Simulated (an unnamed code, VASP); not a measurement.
Two plane-wave programs on Pt

File POSCAR:

```
Pt
1.0
   -1.5842200000      1.5842200000      1.5842200000
    1.5842200000     -1.5842200000      1.5842200000
    1.5842200000      1.5842200000     -1.5842200000
Pt
1
Direct
    0.0000000000      0.0000000000      0.0000000000
```

File INCAR.step1:

```
  ALGO = Normal
  EDIFF = 1E-5
  ENCUT = 520
  GGA = PE
  ISIF = 2
  ISMEAR = -1
  LASPH = True
  LREAL = False
  LWAVE = True
  NBANDS = 11
  NELM = 60
  PREC = Accurate
  SIGMA = 0.05
```

Contents of INCAR.step2:

```
  AEXX = 0.25
  ALGO = Normal
  EDIFF = 1E-7
  ENCUT = 520
  GGA = PE
  HFSCREEN = 0.3
  ISIF = 2
  ISMEAR = -1
  ISTART = 1
  LASPH = True
  LCHARG = True
  LELF = True
  LHFCALC = True
  LREAL = False
  LVHAR = True
  LWAVE = False
  NBANDS = 11
  NELM = 60
  PREC = Accurate
  PRECFOCK = Normal
  SIGMA = 0.05
```

File KPOINTS:

```
k-points
0
Gamma
  6 6 6
```

The input input:

```
crystal:
  lattice:
    - [-1.58422, 1.58422, 1.58422]
    - [1.58422, -1.58422, 1.58422]
    - [1.58422, 1.58422, -1.58422]
  atoms:
    - { symbol: Pt, position: [0.0, 0.0, 0.0] }
hamiltonian:
  xc: { exchange: pbe, correlation: pbe, exx: { coeff: 0.25, omega: 0.3 } }
  pseudopotentials: { kind: paw }
kpoints:
  mp_grid: { grid: [6, 6, 6] }
  band_path:
    path:
      - [[0.0, 0.0, 0.0], [0.5, -0.5, 0.5], [0.0, 0.0, 0.5], [0.0, 0.0, 0.0], [0.25, 0.25, 0.25], [0.5, -0.5, 0.5]]
      - [[0.25, 0.25, 0.25], [0.0, 0.0, 0.5]]
    npoints: 4
scf:
  occupations: { method: fermi_dirac, width: 0.05 }
  n_extra_bands: 6
output:
  forces: true
  stress: true
  eigenvalues: true
  fatbands: false
```

Alike in both runs: functional PBE-based screened hybrid with a share of 0.25 of exact exchange and HFSCREEN = 0.3; k mesh 6 × 6 × 6; occupations fermi-dirac, width 0.05 eV; no spin polarisation.

|  | VASP | unnamed code |
| --- | --- | --- |
| version | VASP 6.6.1 | unnamed code |
| potentials or method | VASP PAW PBE potentials, release 64 (Pt) | unnamed-code PAW |
| plane-wave cutoff (eV) | 520 | 420 |
| valence electrons in the cell | 10 | 18 |
| task | single point | band structure |

```tsv
	VASP	unnamed code	unnamed code less VASP
gap on the k mesh at the Fermi level (eV)	none	none	-
pressure (GPa)	-8.0	-8.3	-0.28
```

VASP's potentials were made for PBE, not for PBE-based screened hybrid. A gap of «none» marks a metal or a gap that the smearing closes. VASP's potentials hold 10 valence electrons a cell and the unnamed code's 18, so a difference there can come from the potentials and not from the codes.

The k mesh is coarse, so the values compare programs but aren't converged. Spin-orbit coupling is off throughout.

Time and hardware:

|  | VASP | unnamed code |
| --- | --- | --- |
| wall time | not given | 23 s |
| run on | 1 core | 2 threads |
| processor | Intel Xeon Platinum 8375C (Ice Lake) | AMD EPYC 7R13 (Zen 3) |
| GPUs | none | 1 NVIDIA H100 GPU |
| launch command | `mpirun -np 1 vasp_std > vasp.out` | not recorded |

Each time is that of a single run on a shared host, so it is rough. A run may also have computed things that aren't shown. The unnamed code was a development build.
